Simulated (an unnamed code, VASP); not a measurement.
## One calculation of Ta, two programs

File INCAR:

```
PREC = Accurate ; ENCUT = 520
EDIFF = 1E-6 ; ISMEAR = 0
SIGMA = 0.15 ; LREAL = F
LASPH = T ; NELM = 100
ALGO = Fast ; ISIF = 2
LWAVE = F ; LCHARG = T
GGA = PS ; LELF = T
LVHAR = T ; NBANDS = 12
```

Contents of KPOINTS:

```
Automatic mesh
0
Gamma
  20 20 20
```

The input POSCAR:

```
Ta
1.0
   -1.5996775000      1.5996775000      1.6512800000
    1.5996775000     -1.5996775000      1.6512800000
    1.7028825000      1.7028825000     -1.6512800000
Ta
1
Direct
    0.0000000000      0.0000000000      0.0000000000
```

Input for the unnamed code:

```yaml
crystal:
  lattice:
    - [-1.5996775, 1.5996775, 1.65128]
    - [1.5996775, -1.5996775, 1.65128]
    - [1.7028825, 1.7028825, -1.65128]
  atoms:
    - { symbol: Ta, position: [0.0, 0.0, 0.0] }
basis:
  ecutwfc: 420
kpoints:
  mp_grid: { grid: [20, 20, 20] }
hamiltonian:
  xc: pbesol
scf:
  occupations: { method: gaussian, width: 0.15 }
output:
  forces: true
  stress: true
  eigenvalues: true
```

Change from the starting cell: strain +0.0625 x Voigt [0, 0, 0, 0, 0, 1], atoms carried along.

Alike in both runs: task single point; functional PBEsol; k mesh 20 × 20 × 20; occupations gaussian, width 0.15 eV; no spin polarisation.

|  | VASP | unnamed code |
| --- | --- | --- |
| version | VASP 6.6.1 | unnamed code |
| potentials or method | VASP PAW PBE potentials, release 64 (Ta_pv) | scalar-relativistic, plane waves, PAW |
| plane-wave cutoff (eV) | 520 | 420 |
| valence electrons in the cell | 11 | 13 |

VASP gave:

```
gap on the k mesh at the Fermi level (eV)                     : none
pressure (GPa)                                                : -3.2
traceless stress, the component that is largest in VASP (GPa) : -4.37
```

Problem. Which values does the unnamed code return?

Solution. gap on the k mesh at the Fermi level (eV): none; pressure (GPa): -3.4; traceless stress, the component that is largest in VASP (GPa): -4.35.

VASP's potentials were made for PBE, not for PBEsol. A gap of «none» marks a metal or a gap that the smearing closes. The functional is the same, so the differences come from potentials, cutoffs and numerics. VASP's potentials hold 11 valence electrons a cell and the unnamed code's 13, so a difference there can come from the potentials and not from the codes.

Neither program's run includes spin-orbit coupling.

How long it took:

- unnamed code: 24 s of wall time on 1 thread of an Intel Xeon at 2.5 GHz (Skylake/Cascade Lake), started by `dft run input.yaml --threads 1 --pin off --max-ram 2560MiB --backend cpu --events-out ev --progress --plain --runs-dir out`.

Each time is that of a single run on a shared host, so it is rough. A run may also have computed things that aren't shown. The unnamed code was a development build.
